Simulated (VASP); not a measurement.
# Cu in VASP: single point with PBEsol

Aim: the single point of Cu with PBEsol.

Program: VASP 6.6.1. These are calculated values, not measurements. Logs are shortened: lines on timing, memory, paths and dates and some standing lists are left out, and cuts for length are marked.

## Step 1: The cell of the first run

The cell holds a sublattice, 2 atoms: a = 4.180 Å, b = 4.180 Å, c = 7.130 Å, α = 107.05°, β = 107.05°, γ = 90.00°.

## Step 2: Single point, PBEsol, collinear spin

The input, INCAR:

```
SYSTEM = Cu
PREC = Accurate
ENCUT = 520
EDIFF = 1E-6
ISMEAR = 0
SIGMA = 0.1
LREAL = .False.
LASPH = .True.
NELM = 200
ALGO = Normal
ISIF = 2
LWAVE = .False.
LCHARG = .False.
ISPIN = 2
MAGMOM = 1 1
LORBIT = 11
LMAXMIX = 4
GGA = PS
NBANDS = 22
GGA_COMPAT = .False.
```

The input, KPOINTS:

```
regular mesh
0
Gamma
  8 8 8
  0 0 0
```

The input, POSCAR:

```
Cu
1.0
    0.0000000000     -4.1803960000      0.0000000000
    4.1803960000      0.0000000000      0.0000000000
   -2.0901980000      2.0901980000      6.4883070000
Cu
2
Direct
    0.0000000000      0.5000000000      0.0000000000
    0.5000000000      0.0000000000      0.0000000000
```

Potentials or basis: VASP PAW PBE potentials, release 64 (Cu).

Launch:

```
> cat potpaw_PBE.64/Cu/POTCAR > POTCAR
> mpirun -np 1 vasp_std > vasp.out
```

OUTCAR:

```text
SYSTEM = Cu
   PREC = Accurate
   ENCUT = 520
   EDIFF = 1E-6
   ISMEAR = 0
   LREAL = .False.
   LASPH = .True.
   NELM = 200
   ISIF = 2
   ISPIN = 2
   LORBIT = 11
   GGA = PS

 ion  position               nearest neighbor table
   1  0.000  0.500  0.000-
   2  0.500  0.000  0.000-

  LATTYP: Found a body centered tetragonal cell.
 ALAT       =     4.1803960000
 C/A-ratio  =     3.1041590318

  Lattice vectors:

 A1 = (  -2.0901980000,  -2.0901980000,  -6.4883070000)
 A2 = (   2.0901980000,   2.0901980000,  -6.4883070000)
 A3 = (   2.0901980000,  -2.0901980000,   6.4883070000)

Analysis of symmetry for initial positions (statically):
=====================================================================
 Subroutine PRICEL returns following result:

  LATTYP: Found a simple tetragonal cell.
 ALAT       =     2.9559863596
 C/A-ratio  =     2.1949719013

  Lattice vectors:

 A1 = (  -2.0901980000,  -2.0901980000,   0.0000000000)
 A2 = (   2.0901980000,  -2.0901980000,   0.0000000000)
 A3 = (   0.0000000000,   0.0000000000,   6.4883070000)

   2 primitive cells build up your supercell.

 Routine SETGRP: Setting up the symmetry group for a
 body centered tetragonal supercell.

 Subroutine GETGRP returns: Found 16 space group operations
 (whereof 16 operations were pure point group operations)
 out of a pool of 16 trial point group operations.

The static configuration has the point symmetry D_4h.

Analysis of symmetry for dynamics (positions and initial velocities):
=====================================================================
 Subroutine PRICEL returns following result:

  LATTYP: Found a simple tetragonal cell.
 ALAT       =     2.9559863596
 C/A-ratio  =     2.1949719013

  Lattice vectors:

 A1 = (  -2.0901980000,  -2.0901980000,   0.0000000000)
 A2 = (   2.0901980000,  -2.0901980000,   0.0000000000)
 A3 = (   0.0000000000,   0.0000000000,   6.4883070000)

   2 primitive cells build up your supercell.

 Routine SETGRP: Setting up the symmetry group for a
 body centered tetragonal supercell.

 Subroutine GETGRP returns: Found 16 space group operations
 (whereof 16 operations were pure point group operations)
 out of a pool of 16 trial point group operations.

The dynamic configuration has the point symmetry D_4h.

Analysis of structural, dynamic, and magnetic symmetry:
=====================================================================
 Subroutine PRICEL returns following result:

  LATTYP: Found a simple tetragonal cell.
 ALAT       =     2.9559863596
 C/A-ratio  =     2.1949719013

  Lattice vectors:

 A1 = (  -2.0901980000,  -2.0901980000,   0.0000000000)
 A2 = (   2.0901980000,  -2.0901980000,   0.0000000000)
 A3 = (   0.0000000000,   0.0000000000,   6.4883070000)

   2 primitive cells build up your supercell.

 Routine SETGRP: Setting up the symmetry group for a
 body centered tetragonal supercell.

 Subroutine GETGRP returns: Found 16 space group operations
 (whereof 16 operations were pure point group operations)
 out of a pool of 16 trial point group operations.

The overall configuration has the point symmetry D_4h.

 Subroutine INISYM returns: Found 16 space group operations
 (whereof 16 operations are pure point group operations),
 and found     2 'primitive' translations

----------------------------------------------------------------------------------------

                                     Primitive cell

  volume of cell :      56.6939

  direct lattice vectors                    reciprocal lattice vectors
    -2.090198000 -2.090198000  0.000000000    -0.239211788 -0.239211788  0.000000000
     2.090198000 -2.090198000  0.000000000     0.239211788 -0.239211788  0.000000000
     0.000000000  0.000000000  6.488307000     0.000000000  0.000000000  0.154123410

  length of vectors
     2.955986360  2.955986360  6.488307000     0.338296554  0.338296554  0.154123410

  position of ions in fractional coordinates (direct lattice)
     0.500000000  0.500000000  0.000000000

  ion indices of the primitive-cell ions
   primitive index   ion index
                 1           1

----------------------------------------------------------------------------------------

 KPOINTS: regular mesh

Automatic generation of k-mesh.
 Grid dimensions read from file:
 generate k-points for:    8    8    8

 Generating k-lattice:

  Cartesian coordinates                     Fractional coordinates (reciprocal lattice)
     0.000000000 -0.029901473  0.009632713     0.125000000  0.000000000  0.000000000
     0.029901473  0.000000000  0.009632713     0.000000000  0.125000000  0.000000000
     0.000000000  0.000000000  0.019265426     0.000000000  0.000000000  0.125000000

  Length of vectors
     0.031414762  0.031414762  0.019265426

  Shift w.r.t. Gamma in fractional coordinates (k-lattice)
     0.000000000  0.000000000  0.000000000

 Subroutine IBZKPT returns following result:
 ===========================================

 Found     59 irreducible k-points:

 Following reciprocal coordinates:
            Coordinates               Weight
  0.000000  0.000000  0.000000      1.000000
  0.125000  0.000000 -0.000000      8.000000
  0.250000  0.000000 -0.000000      8.000000
  0.375000  0.000000  0.000000      8.000000
  0.500000  0.000000 -0.000000      4.000000
  0.125000  0.125000 -0.000000      8.000000
[... 16 lines left out ...]
  0.125000  0.000000  0.125000      8.000000
  0.250000  0.000000  0.125000      8.000000
 [... further k-points ...]
   k-points           NKPTS =     59   k-points in BZ     NKDIM =     59   number of bands    NBANDS=     22
   number of dos      NEDOS =    301   number of ions     NIONS =      2
   total plane-waves  NPLWV =  55296
   dimension x,y,z NGX =    32 NGY =   32 NGZ =   54
   dimension x,y,z NGXF=    64 NGYF=   64 NGZF=  108
   ions per type =               2
   NGX,Y,Z   is equivalent  to a cutoff of  12.73, 12.73, 12.59 a.u.
   NGXF,Y,Z  is equivalent  to a cutoff of  25.45, 25.45, 25.18 a.u.
 SYSTEM =  Cu
   PREC   = accura    normal or accurate (medium, high low for compatibility)
   ISTART =      0    job   : 0-new  1-cont  2-samecut
   ICHARG =      2    charge: 1-file 2-atom 10-const
   ISPIN  =      2    spin polarized calculation?
   LNONCOLLINEAR =      F non collinear calculations
   LSORBIT =      F    spin-orbit coupling
   LASPH  =      T    aspherical Exc in radial PAW
   ENCUT  =  520.0 eV  38.22 Ry    6.18 a.u.   7.77  7.77 13.26*2*pi/ulx,y,z
   NELM   =    200;   NELMIN=  2; NELMDL= -5     # of ELM steps
   EDIFF  = 0.1E-05   stopping-criterion for ELM
   LREAL  =      F    real-space projection
   EDIFFG = 0.1E-04   stopping-criterion for IOM
   NSW    =      0    number of steps for IOM
   IBRION =     -1    ionic relax: 0-MD 1-quasi-New 2-CG
   NFREE  =      0    steps in history (QN), initial steepest desc. (CG)
   ISIF   =      2    stress and relaxation
   ISYM   =      2    0-nonsym 1-usesym 2-fastsym
   POTIM  = 0.5000    time-step for ionic-motion
   TEBEG  =    0.0;   TEEND  =   0.0 temperature during run
   PSTRESS=    0.0 pullay stress
   NELECT =      22.0000    total number of electrons
   NUPDOWN=      -1.0000    fix difference up-down
   EMIN   =  10.00;   EMAX   =-10.00  energy-range for DOS
   EFERMI =   0.00;   METHOD = LEGACY
   ISMEAR =     0;   SIGMA  =   0.10  broadening in eV -4-tet -1-fermi 0-gaus
   EFERMI_NEDOS =   21; number of points for ismear=-14 and -15
   IALGO  =     38    algorithm
   IMIX   =      4    mixing-type and parameters
     AMIX     =   0.40;   BMIX     =  1.00
     AMIX_MAG =   1.60;   BMIX_MAG =  1.00
  volume/ion in A,a.u.               =      56.69       382.59
  Fermi-wavevector in a.u.,A,eV,Ry     =   0.947750  1.790987 12.221154  0.898229
  Thomas-Fermi vector in A             =   2.075873
   LORBIT       =     11    0 simple, 1 ext, 2 COOP (PROOUT), +10 PAW based schemes
   GGA     = PS    functional components
   LHFCALC =     F    Hartree Fock is set to
   AEXX    =    0.0000 exact exchange contribution
   IVDW    =     0    specifies the selected vdW correction
   LEPSILON=     F    determine dielectric tensor
   LRPA    =     F    only Hartree local field effects (RPA)
 spin polarized calculation
 Gauss-broadening in eV      SIGMA  =   0.10
  energy-cutoff  :      520.00
  volume of cell :      113.39
 maximum number of plane-waves:      3081
   NGX = 15   NGY = 15   NGZ = 27

 number of electron      22.0000028 magnetization       0.0008266

 number of electron      22.0000028 magnetization      -0.0000554

 Free energy of the ion-electron system (eV)
  ---------------------------------------------------
  ext. energy  EPLUGINS =         0.00000000
  ---------------------------------------------------
  free energy    TOTEN  =        -4.16045805 eV

  energy without entropy =       -4.15386227  energy(sigma->0) =       -4.15716016

 E-fermi :  -2.3854     XC(G=0):  -5.2163

 val. band max:       -2.5861047551   @ k =   0.3750   0.3750   0.1250
 cond. band min:      -2.3830293250   @ k =   0.5000   0.2500   0.1250
 fundamental gap:      0.2030754301
 Fermi energy:        -2.3854058698

 spin component 1

 k-point     1 :       0.0000    0.0000    0.0000
  band No.  band energies     occupation
      1      -5.6326      1.00000
      2      -4.0145      1.00000
      3      -3.9982      1.00000
      4      -3.4770      1.00000
      5      -3.4770      1.00000
      6      -3.3942      1.00000
[... 574 lines left out ...]
      6      -3.3217      1.00000
[... 14 lines left out ...]
     21       9.2075      0.00000
     22       9.2301      0.00000

 [... further k-points ...]

 spin component 2

 k-point     1 :       0.0000    0.0000    0.0000
  band No.  band energies     occupation
      1      -5.6327      1.00000
      2      -4.0143      1.00000
      3      -3.9982      1.00000
      4      -3.4769      1.00000
      5      -3.4769      1.00000
      6      -3.3942      1.00000
[... 574 lines left out ...]
      6      -3.3217      1.00000
[... 14 lines left out ...]
     21       9.2073      0.00000
     22       9.2295      0.00000

 [... further k-points ...]

------------------------ aborting loop because EDIFF is reached ----------------------------------------

  FORCE on cell =-STRESS in cart. coord.  units (eV):
  Direction    XX          YY          ZZ          XY          YZ          ZX
  --------------------------------------------------------------------------------------
  -------------------------------------------------------------------------------------
  Total       -5.5894883     -5.5894883     -0.0740878      0.0000000      0.0000000      0.0000000
  in kB      -78.9798666    -78.9798666     -1.0468664      0.0000000      0.0000000      0.0000000
  external PRESSURE =     -53.0021998 kB  Pullay stress =       0.0000000 kB

 VOLUME and BASIS-vectors are now :
 -----------------------------------------------------------------------------
  energy-cutoff  :      520.00
  volume of cell :      113.39
      direct lattice vectors                 reciprocal lattice vectors
     0.000000000 -4.180396000  0.000000000     0.000000000 -0.239211788  0.077061705
     4.180396000  0.000000000  0.000000000     0.239211788  0.000000000  0.077061705
    -2.090198000  2.090198000  6.488307000     0.000000000  0.000000000  0.154123410

 POSITION                                       TOTAL-FORCE (eV/Angst)
 -----------------------------------------------------------------------------------
      2.09020      0.00000      0.00000        -0.000000      0.000000      0.000000
      0.00000     -2.09020      0.00000         0.000000     -0.000000     -0.000000
 -----------------------------------------------------------------------------------
    total drift:                                0.000000     -0.000000     -0.000000

  FREE ENERGIE OF THE ION-ELECTRON SYSTEM (eV)
  ---------------------------------------------------
  free  energy   TOTEN  =        -4.1604580529 eV

  energy  without entropy=       -4.1538622697  energy(sigma->0) =       -4.15716016

 total charge

# of ion       s       p       d       tot
------------------------------------------
    1        0.361   0.057   9.295   9.713
    2        0.361   0.057   9.295   9.713
--------------------------------------------------
tot          0.721   0.114  18.591  19.426

 magnetization (x)

# of ion       s       p       d       tot
------------------------------------------
    1       -0.000  -0.000   0.000  -0.000
    2       -0.000  -0.000   0.000  -0.000
--------------------------------------------------
tot         -0.000  -0.000   0.000  -0.000
```

It took 2.6 min on 1 thread of Oxide Virtual Turin-like, shared host; peak memory 0.36 GiB.

Results:

| Item | Value |
| --- | --- |
| Free energy | -4.1605 eV |
| Pressure | -5.3 GPa |
| Band gap on the k mesh | zero (filled and empty bands overlap) |
| Net moment | 0.00 μB per cell |
| Valence electrons inside the program's atomic spheres | Cu 9.71 |

Levels at points of the mesh, in eV from the Fermi level:
Spin up:
| k point | band 7 | band 8 | band 9 | band 10 | band 11 | band 12 | band 13 | band 14 | band 15 | band 16 |
| --- | --- | --- | --- | --- | --- | --- | --- | --- | --- | --- |
| (0.00, 0.00, 0.00) | -0.73 | -0.72 | -0.72 | -0.67 | -0.47 | 2.52 | 5.02 | 5.05 | 5.05 | 5.85 |
| (0.50, 0.00, 0.00) | -0.90 | -0.90 | -0.90 | -0.90 | -0.51 | -0.51 | 4.47 | 4.47 | 7.87 | 7.87 |
| (0.50, 0.50, 0.00) | -0.81 | -0.80 | -0.68 | -0.68 | 1.69 | 1.71 | 1.74 | 1.75 | 5.50 | 6.10 |
| (0.00, 0.00, 0.50) | -0.73 | -0.72 | -0.72 | -0.67 | -0.47 | 1.78 | 5.01 | 5.01 | 5.78 | 7.74 |
Spin down:
```csv
k point,band 7,band 8,band 9,band 10,band 11,band 12,band 13,band 14,band 15,band 16
"(0.00, 0.00, 0.00)",-0.73,-0.72,-0.72,-0.67,-0.47,2.52,5.02,5.05,5.05,5.85
"(0.50, 0.00, 0.00)",-0.90,-0.90,-0.90,-0.90,-0.51,-0.51,4.47,4.47,7.87,7.87
"(0.50, 0.50, 0.00)",-0.81,-0.80,-0.68,-0.68,1.69,1.71,1.74,1.75,5.50,6.10
"(0.00, 0.00, 0.50)",-0.73,-0.72,-0.72,-0.67,-0.47,1.78,5.01,5.01,5.78,7.73
```

Caveat: the PAW data sets were made with another functional, which shifts forces and pressure a little.

The gap in the log of VASP goes by the Fermi energy; the results here count the filled bands.